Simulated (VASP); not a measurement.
# Zr (P6_3/mmc) in VASP: a series of runs, part 2 of 3

VASP 6.6.1. The steps go on from the part before.

### 3 Electric field gradients, LDA (equal xx and yy strain of +1 %)

Contents of INCAR:

```
  PREC = Accurate
  ENCUT = 400
  EDIFF = 1E-8
  ISMEAR = -1
  SIGMA = 0.03
  LREAL = F
  LASPH = T
  NELM = 120
  ALGO = Normal
  ISIF = 2
  LWAVE = F
  LCHARG = F
  LEFG = T
  NBANDS = 19
  GGA_COMPAT = F
```

Contents of KPOINTS:

```
Automatic mesh
0
Gamma
  13 13 7
```

Contents of POSCAR:

```
Zr
1.0
    3.2643182047      0.0000000000      0.0000000000
   -1.6321591023      2.8269824913      0.0000000000
    0.0000000000      0.0000000000      5.1470000000
Zr
2
Direct
    0.3333333333      0.6666666667      0.2500000000
    0.6666666667      0.3333333333      0.7500000000
```

Potentials or basis: VASP PAW LDA potentials, release 64 (Zr_sv).

On the command line:

```
> cat potpaw_LDA.64/Zr_sv/POTCAR > POTCAR
> mpirun -np 1 vasp_std > vasp.out
```

OUTCAR:

```text
PREC = Accurate
   ENCUT = 400
   EDIFF = 1E-8
   ISMEAR = -1
   LREAL = F
   LASPH = T
   NELM = 120
   ISIF = 2

 ion  position               nearest neighbor table
   1  0.333  0.667  0.250-   2 3.19   2 3.19   2 3.19   2 3.19   2 3.19   2 3.19
   2  0.667  0.333  0.750-   1 3.19   1 3.19   1 3.19   1 3.19   1 3.19   1 3.19

  LATTYP: Found a hexagonal cell.
 ALAT       =     3.2643182047
 C/A-ratio  =     1.5767457941

  Lattice vectors:

 A1 = (   3.2643182047,   0.0000000000,   0.0000000000)
 A2 = (  -1.6321591023,   2.8269824913,   0.0000000000)
 A3 = (   0.0000000000,   0.0000000000,   5.1470000000)

Analysis of symmetry for initial positions (statically):
=====================================================================
 Subroutine PRICEL returns:
 Original cell was already a primitive cell.

 Routine SETGRP: Setting up the symmetry group for a
 hexagonal supercell.

 Subroutine GETGRP returns: Found 24 space group operations
 (whereof 12 operations were pure point group operations)
 out of a pool of 24 trial point group operations.

The static configuration has the point symmetry D_3d.
 The point group associated with its full space group is D_6h.

Analysis of symmetry for dynamics (positions and initial velocities):
=====================================================================
 Subroutine PRICEL returns:
 Original cell was already a primitive cell.

 Routine SETGRP: Setting up the symmetry group for a
 hexagonal supercell.

 Subroutine GETGRP returns: Found 24 space group operations
 (whereof 12 operations were pure point group operations)
 out of a pool of 24 trial point group operations.

The dynamic configuration has the point symmetry D_3d.
 The point group associated with its full space group is D_6h.

 Subroutine INISYM returns: Found 24 space group operations
 (whereof 12 operations are pure point group operations),
 and found     1 'primitive' translations

----------------------------------------------------------------------------------------

                                     Primitive cell

  volume of cell :      47.4974

  direct lattice vectors                    reciprocal lattice vectors
     3.264318205  0.000000000  0.000000000     0.306342684  0.176867031  0.000000000
    -1.632159102  2.826982491  0.000000000     0.000000000  0.353734062  0.000000000
     0.000000000  0.000000000  5.147000000     0.000000000  0.000000000  0.194287935

  length of vectors
     3.264318205  3.264318205  5.147000000     0.353734062  0.353734062  0.194287935

  position of ions in fractional coordinates (direct lattice)
     0.333333333  0.666666667  0.250000000
     0.666666667  0.333333333  0.750000000

  ion indices of the primitive-cell ions
   primitive index   ion index
                 1           1
                 2           2

----------------------------------------------------------------------------------------

 KPOINTS: Automatic mesh

[... 72 lines left out ...]
   NFREE  =      0    steps in history (QN), initial steepest desc. (CG)
   ISIF   =      2    stress and relaxation
   ISYM   =      2    0-nonsym 1-usesym 2-fastsym
   POTIM  = 0.5000    time-step for ionic-motion
   TEBEG  =    0.0;   TEEND  =   0.0 temperature during run
   PSTRESS=    0.0 pullay stress
   NELECT =      24.0000    total number of electrons
   NUPDOWN=      -1.0000    fix difference up-down
   EMIN   =  10.00;   EMAX   =-10.00  energy-range for DOS
   EFERMI =   0.00;   METHOD = LEGACY
   ISMEAR =    -1;   SIGMA  =   0.03  broadening in eV -4-tet -1-fermi 0-gaus
   EFERMI_NEDOS =   21; number of points for ismear=-14 and -15
   IALGO  =     38    algorithm
   IMIX   =      4    mixing-type and parameters
     AMIX     =   0.40;   BMIX     =  1.00
     AMIX_MAG =   1.60;   BMIX_MAG =  1.00
  volume/ion in A,a.u.               =      23.75       160.26
  Fermi-wavevector in a.u.,A,eV,Ry     =   1.303933  2.464076 23.133191  1.700242
  Thomas-Fermi vector in A             =   2.434902
   LORBIT       =      0    0 simple, 1 ext, 2 COOP (PROOUT), +10 PAW based schemes
   GGA     = CA    functional components
   LHFCALC =     F    Hartree Fock is set to
   AEXX    =    0.0000 exact exchange contribution
   IVDW    =     0    specifies the selected vdW correction
   LEPSILON=     F    determine dielectric tensor
   LRPA    =     F    only Hartree local field effects (RPA)
 non-spin polarized calculation
  energy-cutoff  :      400.00
  volume of cell :       47.50
 maximum number of plane-waves:       881
 NGX is ok and might be reduce to    24

 number of electron      24.0000000 magnetization

 Free energy of the ion-electron system (eV)
  ---------------------------------------------------
  ext. energy  EPLUGINS =         0.00000000
  ---------------------------------------------------
  free energy    TOTEN  =       -18.48412779 eV

  energy without entropy =      -18.47624155  energy(sigma->0) =      -18.48018467

 E-fermi :   8.5990     XC(G=0): -11.2048

 val. band max:        8.5883074195   @ k =   0.3077   0.3077   0.2857
 cond. band min:       8.5993419320   @ k =   0.0769   0.0769   0.1429
 fundamental gap:      0.0110345125
 Fermi energy:         8.5989850421

 k-point     1 :       0.0000    0.0000    0.0000
  band No.  band energies     occupation
      1     -40.0276      2.00000
      2     -39.8758      2.00000
      3     -18.6831      2.00000
      4     -17.8494      2.00000
      5     -17.8494      2.00000
      6     -17.7062      2.00000
[... 505 lines left out ...]
      6     -17.8871      2.00000
[... 11 lines left out ...]
     18      10.8037      0.00000
     19      13.1904      0.00000

 [... further k-points ...]

------------------------ aborting loop because EDIFF is reached ----------------------------------------

  FORCE on cell =-STRESS in cart. coord.  units (eV):
  Direction    XX          YY          ZZ          XY          YZ          ZX
  --------------------------------------------------------------------------------------
  -------------------------------------------------------------------------------------
  Total       -2.4449333     -2.4449333     -2.0301968     -0.0000000      0.0000000      0.0000000
  in kB      -82.4722462    -82.4722462    -68.4823955     -0.0000000      0.0000000      0.0000000
  external PRESSURE =     -77.8089626 kB  Pullay stress =       0.0000000 kB

 VOLUME and BASIS-vectors are now :
 -----------------------------------------------------------------------------
  energy-cutoff  :      400.00
  volume of cell :       47.50
      direct lattice vectors                 reciprocal lattice vectors
     3.264318205  0.000000000  0.000000000     0.306342684  0.176867031  0.000000000
    -1.632159102  2.826982491  0.000000000     0.000000000  0.353734062  0.000000000
     0.000000000  0.000000000  5.147000000     0.000000000  0.000000000  0.194287935

 POSITION                                       TOTAL-FORCE (eV/Angst)
 -----------------------------------------------------------------------------------
     -0.00000      1.88465      1.28675         0.000000      0.000000      0.000000
      1.63216      0.94233      3.86025        -0.000000     -0.000000      0.000000
 -----------------------------------------------------------------------------------
    total drift:                               -0.000000      0.000000     -0.000000

  FREE ENERGIE OF THE ION-ELECTRON SYSTEM (eV)
  ---------------------------------------------------
  free  energy   TOTEN  =       -18.4841277945 eV

  energy  without entropy=      -18.4762415511  energy(sigma->0) =      -18.48018467

 Electric field gradients (V/A^2)
---------------------------------------------------------------------
 ion       V_xx      V_yy      V_zz      V_xy      V_xz      V_yz
---------------------------------------------------------------------
   1     -22.035   -22.035    44.070     0.000     0.000    -0.000
   2     -22.035   -22.035    44.070     0.000    -0.000     0.000
---------------------------------------------------------------------

 Electric field gradients after diagonalization (V/A^2)
 (convention: |V_zz| > |V_xx| > |V_yy|)
----------------------------------------------------------------------
 ion       V_xx      V_yy      V_zz     asymmetry (V_yy - V_xx)/ V_zz
----------------------------------------------------------------------
   1     -22.035   -22.035    44.070       0.000
   2     -22.035   -22.035    44.070       0.000
----------------------------------------------------------------------

           NMR quadrupolar parameters

 Cq : quadrupolar parameter    Cq=e*Q*V_zz/h
 eta: asymmetry parameters     (V_yy - V_xx)/ V_zz
 Q  : nuclear electric quadrupole moment in mb (millibarn)
----------------------------------------------------------------------
 ion       Cq(MHz)       eta       Q (mb)
----------------------------------------------------------------------
   1       0.107       0.000       1.000
   2       0.107       0.000       1.000
----------------------------------------------------------------------
```

It took 54 s on 1 thread of Intel Xeon 8481C, shared host; peak memory 0.16 GiB.

What came out:

| Item | Value |
| --- | --- |
| Free energy | -18.4841 eV |
| Pressure | -7.8 GPa |
| Band gap on the k mesh | zero (bands 12 and 13 overlap by 1.13 eV) |
| Largest electric field gradient by atom | Zr +44.1 V/Å² |

Levels at points of the mesh, in eV from the Fermi level:
| k point | band 8 | band 9 | band 10 | band 11 | band 12 | band 13 | band 14 | band 15 | band 16 | band 17 |
| --- | --- | --- | --- | --- | --- | --- | --- | --- | --- | --- |
| (0.00, 0.00, 0.00) | -26.30 | -5.62 | -3.00 | 0.78 | 0.78 | 1.03 | 1.24 | 1.48 | 1.48 | 1.95 |

Electric field gradients, principal values (V/Å²):
| atom | least | middle | greatest (by size) |
| --- | --- | --- | --- |
| 1 Zr | -22.035 | -22.035 | 44.070 |
| 2 Zr | -22.035 | -22.035 | 44.070 |

Caveat: the cell differs from its parent crystal (equal xx and yy strain of +1 %); the cell stands under tension; without QUAD_EFG the Cq values of the log hold for a quadrupole moment of 1 mb, not for the nuclei.

### 4 Electric field gradients, LDA (zz strain of +1 %)

Contents of INCAR:

```
SYSTEM = Zr
  PREC = Accurate
  ENCUT = 400
  EDIFF = 1E-8
  ISMEAR = -1
  SIGMA = 0.03
  LREAL = .FALSE.
  LASPH = .TRUE.
  NELM = 120
  ALGO = Normal
  ISIF = 2
  LWAVE = .FALSE.
  LCHARG = .FALSE.
  LEFG = .TRUE.
  NBANDS = 19
  GGA_COMPAT = .FALSE.
```

Contents of KPOINTS:

```
Automatic mesh
0
G
  13 13 7
  0 0 0
```

Contents of POSCAR:

```
Zr
1.0
    3.2319982225      0.0000000000      0.0000000000
   -1.6159991112      2.7989925656      0.0000000000
    0.0000000000      0.0000000000      5.1984700000
Zr
2
Direct
    0.3333333333      0.6666666667      0.2500000000
    0.6666666667      0.3333333333      0.7500000000
```

Potentials or basis: VASP PAW LDA potentials, release 64 (Zr_sv).

On the command line:

```
> cat potpaw_LDA.64/Zr_sv/POTCAR > POTCAR
> mpirun -np 1 vasp_std > vasp.out
```

OUTCAR:

```text
SYSTEM = Zr
   PREC = Accurate
   ENCUT = 400
   EDIFF = 1E-8
   ISMEAR = -1
   LREAL = .FALSE.
   LASPH = .TRUE.
   NELM = 120
   ISIF = 2

 ion  position               nearest neighbor table
   1  0.333  0.667  0.250-   2 3.20   2 3.20   2 3.20   2 3.20   2 3.20   2 3.20
   2  0.667  0.333  0.750-   1 3.20   1 3.20   1 3.20   1 3.20   1 3.20   1 3.20

  LATTYP: Found a hexagonal cell.
 ALAT       =     3.2319982225
 C/A-ratio  =     1.6084383846

  Lattice vectors:

 A1 = (   3.2319982225,   0.0000000000,   0.0000000000)
 A2 = (  -1.6159991112,   2.7989925656,   0.0000000000)
 A3 = (   0.0000000000,   0.0000000000,   5.1984700000)

Analysis of symmetry for initial positions (statically):
=====================================================================
 Subroutine PRICEL returns:
 Original cell was already a primitive cell.

 Routine SETGRP: Setting up the symmetry group for a
 hexagonal supercell.

 Subroutine GETGRP returns: Found 24 space group operations
 (whereof 12 operations were pure point group operations)
[... 718 lines left out ...]
     3.231998223  0.000000000  0.000000000     0.309406111  0.178635701  0.000000000
    -1.615999111  2.798992566  0.000000000     0.000000000  0.357271403  0.000000000
     0.000000000  0.000000000  5.198470000     0.000000000  0.000000000  0.192364292

 POSITION                                       TOTAL-FORCE (eV/Angst)
 -----------------------------------------------------------------------------------
     -0.00000      1.86600      1.29962        -0.000000      0.000000      0.000000
      1.61600      0.93300      3.89885         0.000000      0.000000      0.000000
 -----------------------------------------------------------------------------------
    total drift:                               -0.000000      0.000000     -0.000000

  FREE ENERGIE OF THE ION-ELECTRON SYSTEM (eV)
  ---------------------------------------------------
  free  energy   TOTEN  =       -18.5080039807 eV

  energy  without entropy=      -18.5009302732  energy(sigma->0) =      -18.50446713

 Electric field gradients (V/A^2)
---------------------------------------------------------------------
 ion       V_xx      V_yy      V_zz      V_xy      V_xz      V_yz
---------------------------------------------------------------------
   1     -17.070   -17.070    34.139     0.000     0.000    -0.000
   2     -17.070   -17.070    34.139     0.000    -0.000     0.000
---------------------------------------------------------------------

 Electric field gradients after diagonalization (V/A^2)
 (convention: |V_zz| > |V_xx| > |V_yy|)
----------------------------------------------------------------------
 ion       V_xx      V_yy      V_zz     asymmetry (V_yy - V_xx)/ V_zz
----------------------------------------------------------------------
   1     -17.070   -17.070    34.139       0.000
   2     -17.070   -17.070    34.139       0.000
----------------------------------------------------------------------

           NMR quadrupolar parameters

 Cq : quadrupolar parameter    Cq=e*Q*V_zz/h
 eta: asymmetry parameters     (V_yy - V_xx)/ V_zz
 Q  : nuclear electric quadrupole moment in mb (millibarn)
----------------------------------------------------------------------
 ion       Cq(MHz)       eta       Q (mb)
----------------------------------------------------------------------
   1       0.083       0.000       1.000
   2       0.083       0.000       1.000
----------------------------------------------------------------------
```

It took 33 s on 1 thread of Intel Xeon 8481C, shared host; peak memory 0.16 GiB.

What came out:

```
Free energy                             : -18.5080 eV
Pressure                                : -7.1 GPa
Band gap on the k mesh                  : zero (bands 12 and 13 overlap by 1.05 eV)
Largest electric field gradient by atom : Zr +34.1 V/Å²
```

Levels at points of the mesh, in eV from the Fermi level:
```
           k point  band 9  band 10  band 11  band 12  band 13  band 14  band 15  band 16
(0.00, 0.00, 0.00)   -5.62    -3.03     0.83     0.83     0.89     1.13     1.49     1.49
```

Electric field gradients, principal values (V/Å²):
```
atom    least   middle  greatest (by size)
1 Zr  -17.070  -17.070              34.139
2 Zr  -17.070  -17.070              34.139
```

Caveat: the cell differs from its parent crystal (zz strain of +1 %); the cell stands under tension; without QUAD_EFG the Cq values of the log hold for a quadrupole moment of 1 mb, not for the nuclei.

### 5 Electric field gradients, LDA (equal xx and yy strain of +2 %)

Contents of INCAR:

```
SYSTEM = Zr
ALGO     = Normal         ! electronic algorithm
EDIFF    = 1E-8           ! SCF threshold, eV
ENCUT    = 400            ! plane-wave cutoff, eV
GGA_COMPAT= .FALSE.      
ISIF     = 2              ! what is computed and relaxed
ISMEAR   = -1             ! smearing method
LASPH    = .TRUE.         ! aspherical terms in the spheres
LCHARG   = .FALSE.        ! write CHGCAR
LEFG     = .TRUE.       
LREAL    = .FALSE.        ! projectors in reciprocal space
LWAVE    = .FALSE.        ! write WAVECAR
NBANDS   = 19             ! bands
NELM     = 120            ! most SCF steps
PREC     = Accurate       ! precision mode
SIGMA    = 0.03           ! smearing width, eV
```

Contents of KPOINTS:

```
k-points
0
G
  13 13 7
  0 0 0
```

Contents of POSCAR:

```
Zr
1.0
    3.2966381870      0.0000000000      0.0000000000
   -1.6483190934      2.8549724169      0.0000000000
    0.0000000000      0.0000000000      5.1470000000
Zr
2
Direct
    0.3333333333      0.6666666667      0.2500000000
    0.6666666667      0.3333333333      0.7500000000
```

Potentials or basis: VASP PAW LDA potentials, release 64 (Zr_sv).

On the command line:

```
> cat potpaw_LDA.64/Zr_sv/POTCAR > POTCAR
> mpirun -np 1 vasp_std > vasp.out
```

OUTCAR:

```text
SYSTEM = Zr
   EDIFF = 1E-8
   ENCUT = 400
   ISIF = 2
   ISMEAR = -1
   LASPH = .TRUE.
   LREAL = .FALSE.
   NELM = 120
   PREC = Accurate

 ion  position               nearest neighbor table
   1  0.333  0.667  0.250-   2 3.20   2 3.20   2 3.20   2 3.20   2 3.20   2 3.20
   2  0.667  0.333  0.750-   1 3.20   1 3.20   1 3.20   1 3.20   1 3.20   1 3.20

  LATTYP: Found a hexagonal cell.
 ALAT       =     3.2966381870
 C/A-ratio  =     1.5612875020

  Lattice vectors:

 A1 = (   3.2966381870,   0.0000000000,   0.0000000000)
 A2 = (  -1.6483190934,   2.8549724169,   0.0000000000)
 A3 = (   0.0000000000,   0.0000000000,   5.1470000000)
[... 742 lines left out ...]
  free  energy   TOTEN  =       -18.4321640694 eV

  energy  without entropy=      -18.4239793230  energy(sigma->0) =      -18.42807170

 Electric field gradients (V/A^2)
---------------------------------------------------------------------
 ion       V_xx      V_yy      V_zz      V_xy      V_xz      V_yz
---------------------------------------------------------------------
   1     -23.216   -23.216    46.432     0.000     0.000    -0.000
   2     -23.216   -23.216    46.432     0.000    -0.000     0.000
---------------------------------------------------------------------

 Electric field gradients after diagonalization (V/A^2)
 (convention: |V_zz| > |V_xx| > |V_yy|)
----------------------------------------------------------------------
 ion       V_xx      V_yy      V_zz     asymmetry (V_yy - V_xx)/ V_zz
----------------------------------------------------------------------
   1     -23.216   -23.216    46.432       0.000
   2     -23.216   -23.216    46.432       0.000
----------------------------------------------------------------------

           NMR quadrupolar parameters

 Cq : quadrupolar parameter    Cq=e*Q*V_zz/h
 eta: asymmetry parameters     (V_yy - V_xx)/ V_zz
 Q  : nuclear electric quadrupole moment in mb (millibarn)
----------------------------------------------------------------------
 ion       Cq(MHz)       eta       Q (mb)
----------------------------------------------------------------------
   1       0.112       0.000       1.000
   2       0.112       0.000       1.000
----------------------------------------------------------------------
```

stdout:

```text
POSCAR found type information on POSCAR Zr
 POSCAR found :  1 types and       2 ions
 scaLAPACK will be used
 LDA part: xc-table for (Slater(with rela. corr.)+CA(PZ))
 , standard interpolation
 POSCAR, INCAR and KPOINTS ok, starting setup
 FFT: planning ... GRIDC
 FFT: planning ... GRID_SOFT
 FFT: planning ... GRID
 WAVECAR not read
 entering main loop
ion   1

ion   2
```

Wall time 22 s (1 thread of Intel Xeon 8481C, shared host); peak memory 0.16 GiB.

Results:

```
Free energy                             : -18.4322 eV
Pressure                                : -9.2 GPa
Band gap on the k mesh                  : zero (bands 12 and 13 overlap by 1.15 eV)
Largest electric field gradient by atom : Zr +46.4 V/Å²
```

Levels at points of the mesh, in eV from the Fermi level:
| k point | band 8 | band 9 | band 10 | band 11 | band 12 | band 13 | band 14 | band 15 | band 16 | band 17 |
| --- | --- | --- | --- | --- | --- | --- | --- | --- | --- | --- |
| (0.00, 0.00, 0.00) | -26.37 | -5.58 | -2.95 | 0.76 | 0.76 | 1.09 | 1.24 | 1.45 | 1.45 | 1.85 |

Electric field gradients, principal values (V/Å²):
| atom | least | middle | greatest (by size) |
| --- | --- | --- | --- |
| 1 Zr | -23.216 | -23.216 | 46.432 |
| 2 Zr | -23.216 | -23.216 | 46.432 |

Caveat: the cell differs from its parent crystal (equal xx and yy strain of +2 %); the cell stands under tension; without QUAD_EFG the Cq values of the log hold for a quadrupole moment of 1 mb, not for the nuclei.

(Continued in part 3 of 3.)
